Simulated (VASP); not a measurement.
# CoSi2 (Fm-3m) in VASP: relaxation of cell and atoms with PBE+D3(BJ)

Aim: the relaxation of cell and atoms of CoSi2 with PBE+D3(BJ).

All numbers are computed with VASP 6.6.1; they aren't measurements. Logs are shortened: lines on timing, memory, paths and dates and some standing lists are left out, and cuts for length are marked.

## (1) The cell of the first run

Symmetry: Fm-3m, No. 225, cubic system. Conventional cell: a = 5.365 Å, b = 5.365 Å, c = 5.365 Å, α = 90.00°, β = 90.00°, γ = 90.00°. Within 3.1 Å of Co (site symmetry m-3m) lie 8 Si at 2.32 Å. Si (site symmetry -43m) has 4 Co at 2.32 Å and 6 Si at 2.68 Å within 3.1 Å.

## (2) Relaxation of cell and atoms, PBE+D3(BJ)

INCAR reads:

```
SYSTEM = CoSi2
ALGO = Normal
EDIFF = 1E-7
EDIFFG = -0.005
ENCUT = 600
GGA = PE
IBRION = 2
ISIF = 3
ISMEAR = 0
IVDW = 12
LASPH = .TRUE.
LCHARG = .FALSE.
LREAL = .FALSE.
LWAVE = .FALSE.
NELM = 80
NSW = 100
PREC = Accurate
SIGMA = 0.1
```

KPOINTS reads:

```
k-points
0
G
  14 14 14
  0 0 0
```

POSCAR reads:

```
CoSi2
1.0
    0.0000000000      2.6825000000      2.6825000000
    2.6825000000      0.0000000000      2.6825000000
    2.6825000000      2.6825000000      0.0000000000
Co Si
1 2
Direct
    0.0000000000      0.0000000000      0.0000000000
    0.2500000000      0.2500000000      0.2500000000
    0.7500000000      0.7500000000      0.7500000000
```

Potentials or basis: VASP PAW PBE potentials, release 64 (Co, Si).

The run is started by

```bash
$ cat potpaw_PBE.64/Co/POTCAR potpaw_PBE.64/Si/POTCAR > POTCAR
$ mpirun -np 1 vasp_std > vasp.out
```

OUTCAR:

```text
SYSTEM = CoSi2
   EDIFF = 1E-7
   EDIFFG = -0.005
   ENCUT = 600
   GGA = PE
   IBRION = 2
   ISIF = 3
   ISMEAR = 0
   IVDW = 12
   LASPH = .TRUE.
   LREAL = .FALSE.
   NELM = 80
   NSW = 100
   PREC = Accurate
 IVDW          = 12

 ion  position               nearest neighbor table
   1  0.000  0.000  0.000-   3 2.32   3 2.32   3 2.32   2 2.32   3 2.32   2 2.32   2 2.32   2 2.32

   2  0.250  0.250  0.250-   1 2.32   1 2.32   1 2.32   1 2.32   3 2.68   3 2.68   3 2.68   3 2.68
                             3 2.68   3 2.68
   3  0.750  0.750  0.750-   1 2.32   1 2.32   1 2.32   1 2.32   2 2.68   2 2.68   2 2.68   2 2.68
                             2 2.68   2 2.68

  LATTYP: Found a face centered cubic cell.
 ALAT       =     5.3650000000

  Lattice vectors:

 A1 = (   0.0000000000,   2.6825000000,   2.6825000000)
 A2 = (   2.6825000000,   0.0000000000,   2.6825000000)
 A3 = (   2.6825000000,   2.6825000000,   0.0000000000)

Analysis of symmetry for initial positions (statically):
=====================================================================
 Subroutine PRICEL returns:
 Original cell was already a primitive cell.

 Routine SETGRP: Setting up the symmetry group for a
 face centered cubic supercell.

 Subroutine GETGRP returns: Found 48 space group operations
 (whereof 48 operations were pure point group operations)
 out of a pool of 48 trial point group operations.

The static configuration has the point symmetry O_h .

Analysis of symmetry for dynamics (positions and initial velocities):
=====================================================================
 Subroutine PRICEL returns:
 Original cell was already a primitive cell.

 Routine SETGRP: Setting up the symmetry group for a
 face centered cubic supercell.

 Subroutine GETGRP returns: Found 48 space group operations
 (whereof 48 operations were pure point group operations)
 out of a pool of 48 trial point group operations.

The dynamic configuration has the point symmetry O_h .

 Subroutine INISYM returns: Found 48 space group operations
 (whereof 48 operations are pure point group operations),
 and found     1 'primitive' translations

----------------------------------------------------------------------------------------

                                     Primitive cell

  volume of cell :      38.6055

  direct lattice vectors                    reciprocal lattice vectors
     0.000000000  2.682500000  2.682500000    -0.186393290  0.186393290  0.186393290
     2.682500000  0.000000000  2.682500000     0.186393290 -0.186393290  0.186393290
     2.682500000  2.682500000  0.000000000     0.186393290  0.186393290 -0.186393290

  length of vectors
     3.793627881  3.793627881  3.793627881     0.322842648  0.322842648  0.322842648

  position of ions in fractional coordinates (direct lattice)
     0.000000000  0.000000000  0.000000000
     0.250000000  0.250000000  0.250000000
     0.750000000  0.750000000  0.750000000

  ion indices of the primitive-cell ions
   primitive index   ion index
                 1           1
                 2           2
                 3           3

----------------------------------------------------------------------------------------

 KPOINTS: k-points

Automatic generation of k-mesh.
 Grid dimensions read from file:
 generate k-points for:   14   14   14

 Generating k-lattice:

  Cartesian coordinates                     Fractional coordinates (reciprocal lattice)
    -0.013313806  0.013313806  0.013313806     0.071428571  0.000000000  0.000000000
     0.013313806 -0.013313806  0.013313806     0.000000000  0.071428571  0.000000000
     0.013313806  0.013313806 -0.013313806     0.000000000  0.000000000  0.071428571

  Length of vectors
     0.023060189  0.023060189  0.023060189

  Shift w.r.t. Gamma in fractional coordinates (k-lattice)
     0.000000000  0.000000000  0.000000000

 Subroutine IBZKPT returns following result:
 ===========================================

 Found    104 irreducible k-points:

 Following reciprocal coordinates:
            Coordinates               Weight
  0.000000  0.000000  0.000000      1.000000
  0.071429  0.000000  0.000000      8.000000
  0.142857  0.000000  0.000000      8.000000
  0.214286  0.000000  0.000000      8.000000
  0.285714  0.000000  0.000000      8.000000
  0.357143  0.000000  0.000000      8.000000
[... 16 lines left out ...]
  0.214286  0.142857  0.000000     24.000000
  0.285714  0.142857  0.000000     24.000000
 [... further k-points ...]
   k-points           NKPTS =    104   k-points in BZ     NKDIM =    104   number of bands    NBANDS=     12
   number of dos      NEDOS =    301   number of ions     NIONS =      3
   total plane-waves  NPLWV =  27000
   dimension x,y,z NGX =    30 NGY =   30 NGZ =   30
   dimension x,y,z NGXF=    60 NGYF=   60 NGZF=   60
   ions per type =               1   2
   NGX,Y,Z   is equivalent  to a cutoff of  13.15, 13.15, 13.15 a.u.
   NGXF,Y,Z  is equivalent  to a cutoff of  26.29, 26.29, 26.29 a.u.
 SYSTEM =  CoSi2
   PREC   = accura    normal or accurate (medium, high low for compatibility)
   ISTART =      0    job   : 0-new  1-cont  2-samecut
   ICHARG =      2    charge: 1-file 2-atom 10-const
   ISPIN  =      1    spin polarized calculation?
   LNONCOLLINEAR =      F non collinear calculations
   LSORBIT =      F    spin-orbit coupling
   LASPH  =      T    aspherical Exc in radial PAW
   ENCUT  =  600.0 eV  44.10 Ry    6.64 a.u.   7.58  7.58  7.58*2*pi/ulx,y,z
   NELM   =     80;   NELMIN=  2; NELMDL= -5     # of ELM steps
   EDIFF  = 0.1E-06   stopping-criterion for ELM
   LREAL  =      F    real-space projection
   EDIFFG = -.5E-02   stopping-criterion for IOM
   NSW    =    100    number of steps for IOM
   IBRION =      2    ionic relax: 0-MD 1-quasi-New 2-CG
   NFREE  =      1    steps in history (QN), initial steepest desc. (CG)
   ISIF   =      3    stress and relaxation
   ISYM   =      2    0-nonsym 1-usesym 2-fastsym
   POTIM  = 0.5000    time-step for ionic-motion
   TEBEG  =    0.0;   TEEND  =   0.0 temperature during run
   PSTRESS=    0.0 pullay stress
   NELECT =      17.0000    total number of electrons
   NUPDOWN=      -1.0000    fix difference up-down
   EMIN   =  10.00;   EMAX   =-10.00  energy-range for DOS
   EFERMI =   0.00;   METHOD = LEGACY
   ISMEAR =     0;   SIGMA  =   0.10  broadening in eV -4-tet -1-fermi 0-gaus
   EFERMI_NEDOS =   21; number of points for ismear=-14 and -15
   IALGO  =     38    algorithm
   IMIX   =      4    mixing-type and parameters
     AMIX     =   0.40;   BMIX     =  1.00
     AMIX_MAG =   1.60;   BMIX_MAG =  1.00
  volume/ion in A,a.u.               =      12.87        86.84
  Fermi-wavevector in a.u.,A,eV,Ry     =   1.245493  2.353641 21.106087  1.551254
  Thomas-Fermi vector in A             =   2.379713
   LORBIT       =      0    0 simple, 1 ext, 2 COOP (PROOUT), +10 PAW based schemes
   GGA     = PE    functional components
   LHFCALC =     F    Hartree Fock is set to
   AEXX    =    0.0000 exact exchange contribution
   IVDW    =    12    specifies the selected vdW correction
   LEPSILON=     F    determine dielectric tensor
   LRPA    =     F    only Hartree local field effects (RPA)
 conjugate gradient relaxation of ions
 non-spin polarized calculation
 Gauss-broadening in eV      SIGMA  =   0.10
  energy-cutoff  :      600.00
  volume of cell :       38.61
 maximum number of plane-waves:      1308
   NGX = 15   NGY = 15   NGZ = 15

--------------------------------------- Ionic step        1  -------------------------------------------

 number of electron      17.0000005 magnetization

 Free energy of the ion-electron system (eV)
  ---------------------------------------------------
  ext. energy  EPLUGINS =         0.00000000
  ---------------------------------------------------
  free energy    TOTEN  =       -19.29706469 eV

  energy without entropy =      -19.29188814  energy(sigma->0) =      -19.29447641

------------------------ aborting loop because EDIFF is reached ----------------------------------------

 Edisp (eV)   -1.31950

 E8    (eV) :    -0.5554

  FORCE on cell =-STRESS in cart. coord.  units (eV):
  Direction    XX          YY          ZZ          XY          YZ          ZX
  --------------------------------------------------------------------------------------
  -------------------------------------------------------------------------------------
  Total      -1.52586    -1.52586    -1.52586     0.00000     0.00000    -0.00000
  in kB     -63.32524   -63.32524   -63.32524     0.00000     0.00000    -0.00000
  external pressure =      -63.33 kB  Pullay stress =        0.00 kB
[... 63 lines left out ...]
  energy  without entropy=      -20.6030212519  energy(sigma->0) =      -20.60549250

--------------------------------------- Ionic step        3  -------------------------------------------

 number of electron      16.9999999 magnetization

 Free energy of the ion-electron system (eV)
  ---------------------------------------------------
  ext. energy  EPLUGINS =         0.00000000
  ---------------------------------------------------
  free energy    TOTEN  =       -19.27584440 eV

  energy without entropy =      -19.27079216  energy(sigma->0) =      -19.27331828

 E-fermi :  10.5160     XC(G=0): -11.8850

 val. band max:       10.4242855707   @ k =   0.4286   0.0714   0.0000
 cond. band min:      10.5160815186   @ k =   0.4286   0.2143   0.0714
 fundamental gap:      0.0917959479
 Fermi energy:        10.5160254562

 k-point     1 :       0.0000    0.0000    0.0000
  band No.  band energies     occupation
      1      -2.8563      2.00000
      2       6.2891      2.00000
      3       6.2891      2.00000
      4       6.2891      2.00000
      5       8.4949      2.00000
      6       8.4949      2.00000
      7      11.5615      0.00000
      8      13.9603      0.00000
      9      13.9603      0.00000
     10      13.9603      0.00000
     11      14.0321      0.00000
     12      14.0321      0.00000
[... 331 lines left out ...]
 k-point    24 :       0.2857    0.1429    0.0000
  band No.  band energies     occupation
      1      -1.7095      2.00000
      2       4.5525      2.00000
      3       6.4344      2.00000
      4       6.5079      2.00000
      5       7.6546      2.00000
      6       8.6826      2.00000
      7       9.5791      2.00000
      8      10.6079      0.19362
      9      11.2807      0.00000
     10      12.5741      0.00000
     11      14.7132      0.00000
     12      15.5348      0.00000

 [... further k-points ...]

------------------------ aborting loop because EDIFF is reached ----------------------------------------

 Edisp (eV)   -1.36812

 E8    (eV) :    -0.5760

  FORCE on cell =-STRESS in cart. coord.  units (eV):
  Direction    XX          YY          ZZ          XY          YZ          ZX
  --------------------------------------------------------------------------------------
  -------------------------------------------------------------------------------------
  Total      -0.00777    -0.00777    -0.00777    -0.00000    -0.00000     0.00000
  in kB      -0.33400    -0.33400    -0.33400    -0.00000    -0.00000     0.00000
  external pressure =       -0.33 kB  Pullay stress =        0.00 kB
[... 18 lines left out ...]
  FREE ENERGIE OF THE ION-ELECTRON SYSTEM (eV)
  ---------------------------------------------------
  free  energy   TOTEN  =       -20.6439652800 eV

  energy  without entropy=      -20.6389130379  energy(sigma->0) =      -20.64143916

 reached required accuracy - stopping structural energy minimisation
```

It took 3 min on 1 thread of Intel Xeon Platinum 8259CL at 2.50GHz (Skylake/Cascade Lake), shared host; peak memory 0.23 GiB.

Results:

| Property | Result |
| --- | --- |
| Free energy | -20.6440 eV |
| Relaxed volume | 12.42 Å³/atom |
| Relaxed cell | a = 3.750 Å, b = 3.750 Å, c = 3.750 Å, α = 60.00°, β = 60.00°, γ = 60.00° |
| Space group after relaxing (to 0.1 Å) | Fm-3m (No. 225) |
| Energy gained by relaxing | 9.1 meV/atom |
| Ionic steps | 3 |
| Pressure after relaxing | 0.0 GPa |
| Band gap on the k mesh | zero (an odd number of electrons rules out a gap without spin polarisation) |
| Dispersion energy per atom | -0.456 eV |

Step by step:
```
step  energy change (eV)  largest force (eV/Å)  pressure (GPa)  volume (Å³)
   1              0.0000                0.0000           -6.33        38.61
   2              0.0086                0.0000            8.36        35.83
   3             -0.0274                0.0000           -0.03        37.27
```

Final structure:
```yaml
crystal:
  lattice:
    - [0.00000, 2.65132, 2.65132]
    - [2.65132, 0.00000, 2.65132]
    - [2.65132, 2.65132, 0.00000]
  atoms:
    - { symbol: Co, position: [0.00000, 0.00000, 0.00000] }
    - { symbol: Si, position: [0.25000, 0.25000, 0.25000] }
    - { symbol: Si, position: [0.75000, 0.75000, 0.75000] }
```

Levels at points of the mesh, in eV from the Fermi level:
| k point | band 7 | band 8 | band 9 | band 10 | band 11 | band 12 |
| --- | --- | --- | --- | --- | --- | --- |
| (0.00, 0.00, 0.00) | 1.05 | 3.44 | 3.44 | 3.44 | 3.52 | 3.52 |
| (0.50, 0.00, 0.00) | -1.72 | -0.50 | -0.50 | 2.78 | 3.49 | 3.49 |
| (0.50, 0.50, 0.00) | -2.05 | -2.01 | -1.41 | 1.68 | 2.93 | 8.57 |

Caveat: the run has no spin polarisation. Spin polarisation is off, so any magnetic state and its effect on volume and gap are missing.
